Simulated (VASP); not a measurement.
Wanted: the native input for a VASP 6.6.1 run.

| Quantity | Value |
| --- | --- |
| Task | single point |
| Functional | PBE |
| Potentials or basis | VASP PAW PBE potentials, release 64 (Ba_sv, Hf_pv, O) |
| Cutoff | 600 eV |
| k mesh | 3 × 3 × 4 |
| Occupations | gaussian, width 0.2 eV |
| Spin | no spin polarisation |
| Dipole correction | no |
| Further INCAR settings | ALGO = Normal; EDIFF = 1e-06; NBANDS = 36 |

The structure of BaHf2O4 lies in POSCAR:

```
BaHf2O4
1.0
    7.3041745987      0.0000000000      0.0000000000
    0.0000000000      7.3041745987      0.0000000000
    0.0000000000      0.0000000000      3.1161643987
Ba Hf O
1 2 4
Direct
    0.0000000000      0.0000000000      0.5000000000
    0.0000000000      0.5000000000      0.5000000000
    0.5000000000      0.0000000000      0.5000000000
    0.3146835592      0.0000444251      0.0000000000
    0.6853164408      0.9999555749      0.0000000000
    0.9999555749      0.3146835592      0.0000000000
    0.0000444251      0.6853164408      0.0000000000
```

The cell was generated, and may not be a known phase.

The input as run:

INCAR

```
SYSTEM = BaHf2O4
PREC = Accurate ; ENCUT = 600
EDIFF = 1E-6 ; ISMEAR = 0
SIGMA = 0.2 ; LREAL = .FALSE.
LASPH = .TRUE. ; NELM = 120
ALGO = Normal ; ISIF = 2
LWAVE = .FALSE. ; LCHARG = .TRUE.
GGA = PE ; LELF = .TRUE.
LVHAR = .TRUE. ; NBANDS = 36
GGA_COMPAT = .FALSE.
```

KPOINTS

```
regular mesh
0
G
  3 3 4
  0 0 0
```

Potentials or basis: VASP PAW PBE potentials, release 64 (Ba_sv, Hf_pv, O).

Command:

```console
$ cat potpaw_PBE.64/Ba_sv/POTCAR potpaw_PBE.64/Hf_pv/POTCAR potpaw_PBE.64/O/POTCAR > POTCAR
$ mpirun -np 1 vasp_std > vasp.out
```

It gave:

| Quantity | Value |
| --- | --- |
| Pressure | 0.1 GPa |
| Largest force | 0.278 eV/Å |
| Band gap on the k mesh | zero (bands 27 and 28 overlap by 1.00 eV) |

Caveat: the k points lie up to 0.50 Å⁻¹ apart, too coarse for converged energies and pressures of a metal; spin-orbit coupling is left out, which moves the levels of the heavy elements.

Wall time 99 s on 1 thread of Intel Xeon 8481C, on a shared host, peak memory 0.34 GiB.
